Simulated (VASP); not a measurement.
# CdC2 (P4/mmm) in VASP: further runs

Runs on CdC2. Level: PBE. Tasks: single point, relaxation of cell and atoms.

Program: VASP 6.6.1. These are calculated values, not measurements. Logs are shortened: lines on timing, memory, paths and dates and some standing lists are left out, and cuts for length are marked.

### Step 1. The cell of the first run

The structure is tetragonal, space group P4/mmm (No. 123). The conventional cell has a = 4.783 Å, b = 4.783 Å, c = 3.565 Å, α = 90.00°, β = 90.00°, γ = 90.00°. Cd (site symmetry mmm) has 8 C at 2.54 Å and 4 Cd at 3.38 Å within 3.4 Å. C (site symmetry m2m) has 2 C at 1.49 Å within 2.0 Å.

The cell was generated, and may not be a known phase.

### Step 2. Single point, PBE

Contents of INCAR:

```
ALGO     = Normal         # electronic algorithm
EDIFF    = 1E-6           # SCF threshold, eV
ENCUT    = 520            # plane-wave cutoff, eV
GGA      = PE             # functional
ISIF     = 2              # what is computed and relaxed
ISMEAR   = 0              # smearing method
LASPH    = T              # aspherical terms in the spheres
LCHARG   = F              # write CHGCAR
LREAL    = F              # projectors in reciprocal space
LWAVE    = F              # write WAVECAR
NBANDS   = 29             # bands
NELM     = 80             # most SCF steps
PREC     = Accurate       # precision mode
SIGMA    = 0.1            # smearing width, eV
```

Contents of KPOINTS:

```
k-points
0
Gamma
  8 8 10
```

Contents of POSCAR:

```
CdC2
1.0
    4.7826949912      0.0000000000      0.0000000000
    0.0000000000      4.7826949912      0.0000000000
    0.0000000000      0.0000000000      3.5646184074
Cd C
2 4
Direct
    0.5000000000      0.0000000000      0.0000000000
    0.0000000000      0.5000000000      0.0000000000
    0.3439264356      0.3439264356      0.5000000000
    0.6560735644      0.3439264356      0.5000000000
    0.3439264356      0.6560735644      0.5000000000
    0.6560735644      0.6560735644      0.5000000000
```

Potentials or basis: VASP PAW PBE potentials, release 64 (Cd, C).

The run is started by

```console
$ cat potpaw_PBE.64/Cd/POTCAR potpaw_PBE.64/C/POTCAR > POTCAR
$ mpirun -np 1 vasp_std > vasp.out
```

OUTCAR:

```text
EDIFF = 1E-6
   ENCUT = 520
   GGA = PE
   ISIF = 2
   ISMEAR = 0
   LASPH = T
   LREAL = F
   NELM = 80
   PREC = Accurate

 ion  position               nearest neighbor table
   1  0.500  0.000  0.000-   3 2.54   4 2.54   5 2.54   6 2.54   3 2.54   4 2.54   5 2.54   6 2.54
                             2 3.38   2 3.38   2 3.38   2 3.38
   2  0.000  0.500  0.000-   3 2.54   4 2.54   5 2.54   6 2.54   3 2.54   4 2.54   5 2.54   6 2.54
                             1 3.38   1 3.38   1 3.38   1 3.38
   3  0.344  0.344  0.500-   4 1.49   5 1.49   1 2.54   2 2.54   1 2.54   2 2.54
   4  0.656  0.344  0.500-   3 1.49   6 1.49   1 2.54   2 2.54   1 2.54   2 2.54
   5  0.344  0.656  0.500-   3 1.49   6 1.49   1 2.54   2 2.54   1 2.54   2 2.54
   6  0.656  0.656  0.500-   4 1.49   5 1.49   1 2.54   2 2.54   1 2.54   2 2.54

  LATTYP: Found a simple tetragonal cell.
 ALAT       =     4.7826949912
 C/A-ratio  =     0.7453158552

  Lattice vectors:

 A1 = (   4.7826949912,   0.0000000000,   0.0000000000)
 A2 = (   0.0000000000,   4.7826949912,   0.0000000000)
 A3 = (   0.0000000000,   0.0000000000,   3.5646184074)

Analysis of symmetry for initial positions (statically):
=====================================================================
 Subroutine PRICEL returns:
 Original cell was already a primitive cell.

 Routine SETGRP: Setting up the symmetry group for a
 simple tetragonal supercell.

 Subroutine GETGRP returns: Found 16 space group operations
 (whereof 16 operations were pure point group operations)
 out of a pool of 16 trial point group operations.

The static configuration has the point symmetry D_4h.

Analysis of symmetry for dynamics (positions and initial velocities):
=====================================================================
 Subroutine PRICEL returns:
 Original cell was already a primitive cell.

 Routine SETGRP: Setting up the symmetry group for a
 simple tetragonal supercell.

 Subroutine GETGRP returns: Found 16 space group operations
 (whereof 16 operations were pure point group operations)
 out of a pool of 16 trial point group operations.

The dynamic configuration has the point symmetry D_4h.

 Subroutine INISYM returns: Found 16 space group operations
 (whereof 16 operations are pure point group operations),
 and found     1 'primitive' translations

----------------------------------------------------------------------------------------

                                     Primitive cell

  volume of cell :      81.5377

  direct lattice vectors                    reciprocal lattice vectors
     4.782694991  0.000000000  0.000000000     0.209087136  0.000000000  0.000000000
     0.000000000  4.782694991  0.000000000     0.000000000  0.209087136  0.000000000
     0.000000000  0.000000000  3.564618407     0.000000000  0.000000000  0.280534937

  length of vectors
     4.782694991  4.782694991  3.564618407     0.209087136  0.209087136  0.280534937

  position of ions in fractional coordinates (direct lattice)
     0.500000000  0.000000000  0.000000000
     0.000000000  0.500000000  0.000000000
     0.343926436  0.343926436  0.500000000
     0.656073564  0.343926436  0.500000000
     0.343926436  0.656073564  0.500000000
     0.656073564  0.656073564  0.500000000

  ion indices of the primitive-cell ions
   primitive index   ion index
                 1           1
                 2           2
                 3           3
                 4           4
                 5           5
                 6           6

----------------------------------------------------------------------------------------

 KPOINTS: k-points

Automatic generation of k-mesh.
 Grid dimensions read from file:
 generate k-points for:    8    8   10

 Generating k-lattice:

  Cartesian coordinates                     Fractional coordinates (reciprocal lattice)
     0.026135892  0.000000000  0.000000000     0.125000000  0.000000000  0.000000000
     0.000000000  0.026135892  0.000000000     0.000000000  0.125000000  0.000000000
     0.000000000  0.000000000  0.028053494     0.000000000  0.000000000  0.100000000

  Length of vectors
     0.026135892  0.026135892  0.028053494

  Shift w.r.t. Gamma in fractional coordinates (k-lattice)
     0.000000000  0.000000000  0.000000000

 Subroutine IBZKPT returns following result:
 ===========================================

 Found     90 irreducible k-points:

 Following reciprocal coordinates:
            Coordinates               Weight
  0.000000  0.000000  0.000000      1.000000
  0.125000  0.000000  0.000000      4.000000
  0.250000  0.000000  0.000000      4.000000
  0.375000  0.000000  0.000000      4.000000
  0.500000  0.000000  0.000000      2.000000
  0.125000  0.125000  0.000000      4.000000
[... 16 lines left out ...]
  0.375000  0.125000  0.100000     16.000000
  0.500000  0.125000  0.100000      8.000000
 [... further k-points ...]
   k-points           NKPTS =     90   k-points in BZ     NKDIM =     90   number of bands    NBANDS=     29
   number of dos      NEDOS =    301   number of ions     NIONS =      6
   total plane-waves  NPLWV =  36288
   dimension x,y,z NGX =    36 NGY =   36 NGZ =   28
   dimension x,y,z NGXF=    72 NGYF=   72 NGZF=   56
   ions per type =               2   4
   NGX,Y,Z   is equivalent  to a cutoff of  12.51, 12.51, 13.06 a.u.
   NGXF,Y,Z  is equivalent  to a cutoff of  25.03, 25.03, 26.12 a.u.
 SYSTEM =  unknown system
   PREC   = accura    normal or accurate (medium, high low for compatibility)
   ISTART =      0    job   : 0-new  1-cont  2-samecut
   ICHARG =      2    charge: 1-file 2-atom 10-const
   ISPIN  =      1    spin polarized calculation?
   LNONCOLLINEAR =      F non collinear calculations
   LSORBIT =      F    spin-orbit coupling
   LASPH  =      T    aspherical Exc in radial PAW
   ENCUT  =  520.0 eV  38.22 Ry    6.18 a.u.   8.89  8.89  6.63*2*pi/ulx,y,z
   NELM   =     80;   NELMIN=  2; NELMDL= -5     # of ELM steps
   EDIFF  = 0.1E-05   stopping-criterion for ELM
   LREAL  =      F    real-space projection
   EDIFFG = 0.1E-04   stopping-criterion for IOM
   NSW    =      0    number of steps for IOM
   IBRION =     -1    ionic relax: 0-MD 1-quasi-New 2-CG
   NFREE  =      0    steps in history (QN), initial steepest desc. (CG)
   ISIF   =      2    stress and relaxation
   ISYM   =      2    0-nonsym 1-usesym 2-fastsym
   POTIM  = 0.5000    time-step for ionic-motion
   TEBEG  =    0.0;   TEEND  =   0.0 temperature during run
   PSTRESS=    0.0 pullay stress
   NELECT =      40.0000    total number of electrons
   NUPDOWN=      -1.0000    fix difference up-down
   EMIN   =  10.00;   EMAX   =-10.00  energy-range for DOS
   EFERMI =   0.00;   METHOD = LEGACY
   ISMEAR =     0;   SIGMA  =   0.10  broadening in eV -4-tet -1-fermi 0-gaus
   EFERMI_NEDOS =   21; number of points for ismear=-14 and -15
   IALGO  =     38    algorithm
   IMIX   =      4    mixing-type and parameters
     AMIX     =   0.40;   BMIX     =  1.00
     AMIX_MAG =   1.60;   BMIX_MAG =  1.00
  volume/ion in A,a.u.               =      13.59        91.71
  Fermi-wavevector in a.u.,A,eV,Ry     =   1.291146  2.439912 22.681701  1.667058
  Thomas-Fermi vector in A             =   2.422934
   LORBIT       =      0    0 simple, 1 ext, 2 COOP (PROOUT), +10 PAW based schemes
   GGA     = PE    functional components
   LHFCALC =     F    Hartree Fock is set to
   AEXX    =    0.0000 exact exchange contribution
   IVDW    =     0    specifies the selected vdW correction
   LEPSILON=     F    determine dielectric tensor
   LRPA    =     F    only Hartree local field effects (RPA)
 non-spin polarized calculation
 Gauss-broadening in eV      SIGMA  =   0.10
  energy-cutoff  :      520.00
  volume of cell :       81.54
 maximum number of plane-waves:      2232
 NGX is ok and might be reduce to    36

 number of electron      40.0000010 magnetization

 Free energy of the ion-electron system (eV)
  ---------------------------------------------------
  ext. energy  EPLUGINS =         0.00000000
  ---------------------------------------------------
  free energy    TOTEN  =       -28.50954321 eV

  energy without entropy =      -28.49468108  energy(sigma->0) =      -28.50211214

 E-fermi :   3.0228     XC(G=0): -10.5905

 val. band max:        3.0072834030   @ k =   0.1250   0.0000   0.3000
 cond. band min:       3.0315034922   @ k =   0.1250   0.0000   0.4000
 fundamental gap:      0.0242200892
 Fermi energy:         3.0228074699

 k-point     1 :       0.0000    0.0000    0.0000
  band No.  band energies     occupation
      1     -14.9735      2.00000
      2      -7.8480      2.00000
      3      -7.8480      2.00000
      4      -6.3011      2.00000
      5      -6.0765      2.00000
      6      -5.9284      2.00000
[... 21 lines left out ...]
     28      11.4315      0.00000
     29      11.4315      0.00000

 k-point     2 :       0.1250    0.0000    0.0000
  band No.  band energies     occupation
      1     -14.9569      2.00000
      2      -8.0971      2.00000
      3      -7.8576      2.00000
      4      -6.1927      2.00000
      5      -6.0303      2.00000
      6      -5.8584      2.00000
[... 21 lines left out ...]
     28      11.0311      0.00000
     29      11.3948      0.00000

 k-point     3 :       0.2500    0.0000    0.0000
  band No.  band energies     occupation
      1     -14.9156      2.00000
      2      -8.5426      2.00000
      3      -7.8800      2.00000
      4      -6.1048      2.00000
      5      -5.9063      2.00000
      6      -5.7745      2.00000
[... 21 lines left out ...]
     28      11.0147      0.00000
     29      11.2654      0.00000

 k-point     4 :       0.3750    0.0000    0.0000
  band No.  band energies     occupation
      1     -14.8727      2.00000
      2      -8.8868      2.00000
      3      -7.9011      2.00000
      4      -6.0746      2.00000
      5      -5.8241      2.00000
      6      -5.7475      2.00000
[... 21 lines left out ...]
     28      11.0932      0.00000
     29      11.1198      0.00000

 k-point     5 :       0.5000    0.0000    0.0000
  band No.  band energies     occupation
      1     -14.8544      2.00000
      2      -9.0125      2.00000
      3      -7.9095      2.00000
      4      -6.0663      2.00000
      5      -5.8450      2.00000
      6      -5.6541      2.00000
[... 21 lines left out ...]
     28      11.0327      0.00000
     29      11.1236      0.00000
[... 510 lines left out ...]
     28      10.8706      0.00000
     29      11.6048      0.00000

 k-point    22 :       0.2500    0.1250    0.1000
  band No.  band energies     occupation
      1     -14.8757      2.00000
      2      -8.5267      2.00000
      3      -8.1525      2.00000
      4      -5.9776      2.00000
      5      -5.9027      2.00000
      6      -5.8723      2.00000
[... 21 lines left out ...]
     28      11.1530      0.00000
     29      11.8828      0.00000

 k-point    23 :       0.3750    0.1250    0.1000
  band No.  band energies     occupation
      1     -14.8364      2.00000
      2      -8.8343      2.00000
      3      -8.1599      2.00000
      4      -5.9542      2.00000
      5      -5.9059      2.00000
      6      -5.7763      2.00000
[... 21 lines left out ...]
     28      11.3376      0.00000
     29      12.0621      0.00000

 k-point    24 :       0.5000    0.1250    0.1000
  band No.  band energies     occupation
      1     -14.8198      2.00000
      2      -8.9484      2.00000
      3      -8.1630      2.00000
      4      -5.9587      2.00000
      5      -5.9125      2.00000
      6      -5.6844      2.00000
[... 21 lines left out ...]
     28      11.4872      0.00000
     29      11.7589      0.00000

 [... further k-points ...]

------------------------ aborting loop because EDIFF is reached ----------------------------------------

  FORCE on cell =-STRESS in cart. coord.  units (eV):
  Direction    XX          YY          ZZ          XY          YZ          ZX
  --------------------------------------------------------------------------------------
  -------------------------------------------------------------------------------------
  Total        0.3699711      0.3699711      0.4526541      0.0000000      0.0000000      0.0000000
  in kB        7.2697589      7.2697589      8.8944396      0.0000000      0.0000000      0.0000000
  external PRESSURE =       7.8113191 kB  Pullay stress =       0.0000000 kB

 VOLUME and BASIS-vectors are now :
 -----------------------------------------------------------------------------
  energy-cutoff  :      520.00
  volume of cell :       81.54
      direct lattice vectors                 reciprocal lattice vectors
     4.782694991  0.000000000  0.000000000     0.209087136  0.000000000  0.000000000
     0.000000000  4.782694991  0.000000000     0.000000000  0.209087136  0.000000000
     0.000000000  0.000000000  3.564618407     0.000000000  0.000000000  0.280534937

 POSITION                                       TOTAL-FORCE (eV/Angst)
 -----------------------------------------------------------------------------------
      2.39135      0.00000      0.00000        -0.000000     -0.000000      0.000000
      0.00000      2.39135      0.00000        -0.000000     -0.000000      0.000000
      1.64490      1.64490      1.78231        -0.043189     -0.043189     -0.000000
      3.13780      1.64490      1.78231         0.043189     -0.043189      0.000000
      1.64490      3.13780      1.78231        -0.043189      0.043189     -0.000000
      3.13780      3.13780      1.78231         0.043189      0.043189      0.000000
 -----------------------------------------------------------------------------------
    total drift:                                0.000000      0.000000      0.000000

  FREE ENERGIE OF THE ION-ELECTRON SYSTEM (eV)
  ---------------------------------------------------
  free  energy   TOTEN  =       -28.5095432082 eV

  energy  without entropy=      -28.4946810801  energy(sigma->0) =      -28.50211214
```

Wall time 92 s (1 thread of Intel Xeon 6975P-C (Granite Rapids), shared host); peak memory 0.3 GiB.

Results:

```
Free energy            : -28.5095 eV
Pressure               : 0.8 GPa
Largest force          : 0.061 eV/Å
Band gap on the k mesh : zero (bands 20 and 21 overlap by 1.58 eV)
```

Forces on the atoms (eV/Å):
```
Cd   0.000  0.000  0.000
Cd   0.000  0.000  0.000
C   -0.043 -0.043  0.000
C    0.043 -0.043  0.000
C   -0.043  0.043  0.000
C    0.043  0.043  0.000
```

Levels at points of the mesh, in eV from the Fermi level:
| k point | band 16 | band 17 | band 18 | band 19 | band 20 | band 21 | band 22 | band 23 | band 24 | band 25 |
| --- | --- | --- | --- | --- | --- | --- | --- | --- | --- | --- |
| (0.00, 0.00, 0.00) | -5.13 | -2.39 | -1.46 | -1.46 | 1.17 | 1.17 | 2.31 | 3.81 | 5.13 | 6.16 |
| (0.50, 0.00, 0.00) | -4.20 | -3.75 | -2.72 | -0.35 | 0.51 | 1.09 | 1.87 | 2.81 | 5.17 | 5.39 |
| (0.50, 0.50, 0.00) | -4.23 | -3.38 | -1.09 | -1.09 | -0.41 | -0.41 | 2.76 | 2.76 | 3.68 | 3.76 |
| (0.00, 0.00, 0.50) | -5.91 | -2.79 | -2.32 | -2.32 | -0.04 | -0.04 | 1.61 | 1.91 | 4.66 | 7.09 |
| (0.50, 0.00, 0.50) | -4.34 | -3.40 | -2.93 | -1.54 | -1.01 | 0.58 | 2.05 | 2.48 | 4.49 | 4.65 |
| (0.50, 0.50, 0.50) | -3.42 | -3.42 | -3.22 | -2.53 | -0.32 | -0.24 | -0.24 | 4.76 | 4.76 | 5.85 |

[end of part 1 of 2]

The gap in the log of VASP goes by the Fermi energy; the results here count the filled bands.